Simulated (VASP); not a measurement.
# PbI2 in VASP: relaxation of the atoms with PBE+D3(BJ)

Aim: the relaxation of the atoms of PbI2 with PBE+D3(BJ).

Program: VASP 6.6.1. These are calculated values, not measurements. Logs are shortened: lines on timing, memory, paths and dates and some standing lists are left out, and cuts for length are marked.

**1. The cell of the first run**

The cell holds a slab with vacuum, 3 atoms: a = 4.549 Å, b = 4.549 Å, c = 23.808 Å, α = 90.00°, β = 90.00°, γ = 120.00°.

**2. Relaxation of the atoms, PBE+D3(BJ)**

INCAR reads:

```
  PREC = Accurate
  ENCUT = 450
  EDIFF = 1E-7
  ISMEAR = 0
  SIGMA = 0.05
  LREAL = F
  LASPH = T
  NELM = 120
  ALGO = Normal
  ISIF = 2
  LWAVE = F
  LCHARG = F
  LDIPOL = T
  IDIPOL = 3
  DIPOL = 0.5 0.5 0.500
  GGA = PE
  IVDW = 12
  IBRION = 2
  NSW = 60
  EDIFFG = -0.04
  GGA_COMPAT = F
  NELMIN = 4
  NELMDL = -8
```

KPOINTS reads:

```
regular mesh
0
Gamma
  9 9 1
```

POSCAR reads:

```
PbI2
1.0
    4.5492481374      0.0000000000      0.0000000000
   -2.2746240687      3.9397644551      0.0000000000
    0.0000000000      0.0000000000     23.8080523219
I Pb
2 1
Direct
    0.6666666667      0.3333333333      0.4200259586
    0.0000000000      0.0000000000      0.5799740414
    0.3333333333      0.6666666667      0.5000012754
```

Potentials or basis: VASP PAW PBE potentials, release 64 (I, Pb_d).

On the command line:

```bash
$ cat potpaw_PBE.64/I/POTCAR potpaw_PBE.64/Pb_d/POTCAR > POTCAR
$ mpirun -np 1 vasp_std > vasp.out
```

OUTCAR:

```text
PREC = Accurate
   ENCUT = 450
   EDIFF = 1E-7
   ISMEAR = 0
   LREAL = F
   LASPH = T
   NELM = 120
   ISIF = 2
   GGA = PE
   IVDW = 12
   IBRION = 2
   NSW = 60
   EDIFFG = -0.04
   NELMIN = 4
   NELMDL = -8
 IVDW          = 12

 ion  position               nearest neighbor table
   1  0.667  0.333  0.420-   3 3.24   3 3.24   3 3.24
   2  0.000  0.000  0.580-   3 3.24   3 3.24   3 3.24
   3  0.333  0.667  0.500-   2 3.24   2 3.24   2 3.24   1 3.24   1 3.24   1 3.24

  LATTYP: Found a hexagonal cell.
 ALAT       =     4.5492481374
 C/A-ratio  =     5.2334037632

  Lattice vectors:

 A1 = (   4.5492481374,   0.0000000000,   0.0000000000)
 A2 = (  -2.2746240687,   3.9397644551,   0.0000000000)
 A3 = (   0.0000000000,   0.0000000000,  23.8080523219)

Analysis of symmetry for initial positions (statically):
=====================================================================
 Subroutine PRICEL returns:
 Original cell was already a primitive cell.

 Routine SETGRP: Setting up the symmetry group for a
 hexagonal supercell.

 Subroutine GETGRP returns: Found 12 space group operations
 (whereof  6 operations were pure point group operations)
 out of a pool of 24 trial point group operations.

The static configuration has the point symmetry C_3v.
 The point group associated with its full space group is D_3d.

Analysis of symmetry for dynamics (positions and initial velocities):
=====================================================================
 Subroutine PRICEL returns:
 Original cell was already a primitive cell.

 Routine SETGRP: Setting up the symmetry group for a
 hexagonal supercell.

 Subroutine GETGRP returns: Found 12 space group operations
 (whereof  6 operations were pure point group operations)
 out of a pool of 24 trial point group operations.

The dynamic configuration has the point symmetry C_3v.
 The point group associated with its full space group is D_3d.

 Subroutine INISYM returns: Found 12 space group operations
 (whereof  6 operations are pure point group operations),
 and found     1 'primitive' translations

----------------------------------------------------------------------------------------

                                     Primitive cell

  volume of cell :     426.7109

  direct lattice vectors                    reciprocal lattice vectors
     4.549248137  0.000000000  0.000000000     0.219816543  0.126911140  0.000000000
    -2.274624069  3.939764455  0.000000000     0.000000000  0.253822281  0.000000000
[... 84 lines left out ...]
   PSTRESS=    0.0 pullay stress
   NELECT =      28.0000    total number of electrons
   NUPDOWN=      -1.0000    fix difference up-down
   EMIN   =  10.00;   EMAX   =-10.00  energy-range for DOS
   EFERMI =   0.00;   METHOD = LEGACY
   ISMEAR =     0;   SIGMA  =   0.05  broadening in eV -4-tet -1-fermi 0-gaus
   EFERMI_NEDOS =   21; number of points for ismear=-14 and -15
   IALGO  =     38    algorithm
   IMIX   =      4    mixing-type and parameters
     AMIX     =   0.40;   BMIX     =  1.00
     AMIX_MAG =   1.60;   BMIX_MAG =  1.00
  volume/ion in A,a.u.               =     142.24       959.86
  Fermi-wavevector in a.u.,A,eV,Ry     =   0.660313  1.247810  5.932314  0.436013
  Thomas-Fermi vector in A             =   1.732721
   LORBIT       =      0    0 simple, 1 ext, 2 COOP (PROOUT), +10 PAW based schemes
   GGA     = PE    functional components
   LHFCALC =     F    Hartree Fock is set to
   AEXX    =    0.0000 exact exchange contribution
   IVDW    =    12    specifies the selected vdW correction
   LEPSILON=     F    determine dielectric tensor
   LRPA    =     F    only Hartree local field effects (RPA)
 conjugate gradient relaxation of ions
 non-spin polarized calculation
 Gauss-broadening in eV      SIGMA  =   0.05
  energy-cutoff  :      450.00
  volume of cell :      426.71
 maximum number of plane-waves:      9306
 NGX is ok and might be reduce to    32
   NGX = 15   NGY = 15   NGZ = 83

 dipolmoment           0.000000      0.000000     -0.000000 electrons x Angstroem

 number of electron      28.0000009 magnetization

 dipolmoment           0.000000      0.000000      0.000526 electrons x Angstroem

 Free energy of the ion-electron system (eV)
  ---------------------------------------------------
  ext. energy  EPLUGINS =         0.00000000
  ---------------------------------------------------
  free energy    TOTEN  =        -8.59663786 eV

  energy without entropy =       -8.59663786  energy(sigma->0) =       -8.59663786

 E-fermi :  -3.5166     XC(G=0):  -2.7889

 val. band max:       -3.7510625100   @ k =   0.1111   0.1111   0.0000
 cond. band min:      -1.1676391491   @ k =   0.0000   0.0000   0.0000
 fundamental gap:      2.5834233609
 Fermi energy:        -3.5165665485

 k-point     1 :       0.0000    0.0000    0.0000
  band No.  band energies     occupation
      1     -19.6936      2.00000
      2     -19.6936      2.00000
      3     -19.6767      2.00000
      4     -19.6720      2.00000
      5     -19.6720      2.00000
      6     -15.5601      2.00000
[... 229 lines left out ...]
      5     -19.6637      2.00000
      6     -14.8582      2.00000
[... 10 lines left out ...]
     17       0.7830      0.00000
     18       3.4897      0.00000

------------------------ aborting loop because EDIFF is reached ----------------------------------------

 vacuum level on the upper side and lower side of the slab       (xc-potential included)        -0.049        -0.054

 Edisp (eV)   -0.65123

 E8    (eV) :    -0.3216

  FORCE on cell =-STRESS in cart. coord.  units (eV):
  Direction    XX          YY          ZZ          XY          YZ          ZX
  --------------------------------------------------------------------------------------
  -------------------------------------------------------------------------------------
  Total       0.01618     0.01618     0.01915     0.00000     0.00000     0.00000
  in kB       0.06074     0.06074     0.07190     0.00000     0.00000     0.00000
  external pressure =        0.06 kB  Pullay stress =        0.00 kB

 VOLUME and BASIS-vectors are now :
 -----------------------------------------------------------------------------
  energy-cutoff  :      450.00
  volume of cell :      426.71
      direct lattice vectors                 reciprocal lattice vectors
     4.549248137  0.000000000  0.000000000     0.219816543  0.126911140  0.000000000
    -2.274624069  3.939764455  0.000000000     0.000000000  0.253822281  0.000000000
     0.000000000  0.000000000 23.808052322     0.000000000  0.000000000  0.042002596

 POSITION                                       TOTAL-FORCE (eV/Angst)
 -----------------------------------------------------------------------------------
      2.27462      1.31325     10.00000        -0.000000     -0.000000     -0.006703
      0.00000      0.00000     13.80805         0.000000     -0.000000      0.006703
     -0.00000      2.62651     11.90406         0.000000      0.000000      0.000000
 -----------------------------------------------------------------------------------
    total drift:                               -0.000000      0.000000      0.050879

  FREE ENERGIE OF THE ION-ELECTRON SYSTEM (eV)
  ---------------------------------------------------
  free  energy   TOTEN  =        -9.2478659849 eV

  energy  without entropy=       -9.2478659849  energy(sigma->0) =       -9.24786598

 reached required accuracy - stopping structural energy minimisation

 vacuum level on the upper side and lower side of the slab         2.542         2.537
```

CONTCAR:

```text
PbI2
   1.00000000000000
     4.5492481374000002    0.0000000000000000    0.0000000000000000
    -2.2746240687000001    3.9397644551000002    0.0000000000000000
     0.0000000000000000    0.0000000000000000   23.8080523219000000
  I               Pb
     2     1
Direct
     0.6666666667000030    0.3333333332999970    0.4200259586000001
     0.0000000000000000    0.0000000000000000    0.5799740413999999
     0.3333333332999970    0.6666666667000030    0.5000012754000025

  0.00000000E+00  0.00000000E+00  0.00000000E+00
  0.00000000E+00  0.00000000E+00  0.00000000E+00
  0.00000000E+00  0.00000000E+00  0.00000000E+00
```

Run time: 7.5 min. Hardware: 1 thread of Intel Xeon 8259CL, shared host; peak memory 0.47 GiB.

Results:

| Quantity | Value |
| --- | --- |
| Free energy | -9.2479 eV |
| Largest force after relaxing | 0.007 eV/Å |
| Band gap on the k mesh | 2.58 eV (least direct gap 2.95 eV) |
| Dispersion energy per atom | -0.217 eV |

Forces on the atoms (eV/Å):
```
I    0.000  0.000 -0.007
I    0.000  0.000  0.007
Pb   0.000  0.000  0.000
```

Final structure:
```yaml
crystal:
  lattice:
    - [4.54925, 0.00000, 0.00000]
    - [-2.27462, 3.93976, 0.00000]
    - [0.00000, 0.00000, 23.80805]
  atoms:
    - { symbol: I, position: [0.66667, 0.33333, 0.42003] }
    - { symbol: I, position: [0.00000, 0.00000, 0.57997] }
    - { symbol: Pb, position: [0.33333, 0.66667, 0.50000] }
```

Levels at points of the mesh, in eV from the valence-band top:
| k point | band 10 | band 11 | band 12 | band 13 | band 14 | band 15 | band 16 | band 17 | band 18 |
| --- | --- | --- | --- | --- | --- | --- | --- | --- | --- |
| (0.00, 0.00, 0.00) | -0.76 | -0.76 | -0.52 | -0.52 | -0.37 | 2.58 | 3.50 | 3.50 | 5.69 |

Caveat: the relaxation stopped at its first step, so nothing moved; spin-orbit coupling is left out, which moves the levels of the heavy elements.
